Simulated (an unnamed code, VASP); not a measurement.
**One calculation of Nb, two programs**

```
Nb
1.0
    -1.63621    1.63621    1.63621
     1.63621   -1.63621    1.63621
     1.63621    1.63621   -1.63621
Nb
1
Direct
  0.00000 0.00000 0.00000
```

Alike in both runs: task single point; functional PBEsol; k mesh 18 × 18 × 18; occupations gaussian, width 0.1 eV; no spin polarisation.

|  | VASP | unnamed code |
| --- | --- | --- |
| version | VASP 6.6.1 | unnamed code |
| potentials or method | VASP PAW PBE potentials, release 64 (Nb_sv), cutoff 500 eV | scalar-relativistic, all-electron LAPW |

The unnamed code gave:

| Item | Value |
| --- | --- |
| gap on the k mesh at the Fermi level (eV) | none |
| pressure (GPa) | 0.0 |

Problem. Estimate VASP's values.

Solution. gap on the k mesh at the Fermi level (eV): none; pressure (GPa): -0.4.

VASP's potentials were made for PBE, not for PBEsol. A gap of «none» marks a metal or a gap that the smearing closes. The unnamed code ran all-electron here, and VASP with PAW potentials.

How long it took:

|  | VASP | unnamed code |
| --- | --- | --- |
| wall time | not given | 18 s |
| run on | 1 core | 2 threads |
| processor | Intel Xeon (Emerald Rapids) | Arm Neoverse N1 |
| launch command | `mpirun -np 1 vasp_std > vasp.out` | `dft run input.yaml --threads 2 --pin off --max-ram 5120MiB --backend cpu --events-out ev --progress --plain --runs-dir out` |

Each time is that of a single run on a host shared with other jobs, which can slow it. A time includes anything else that the run computed. The unnamed code was a development build.
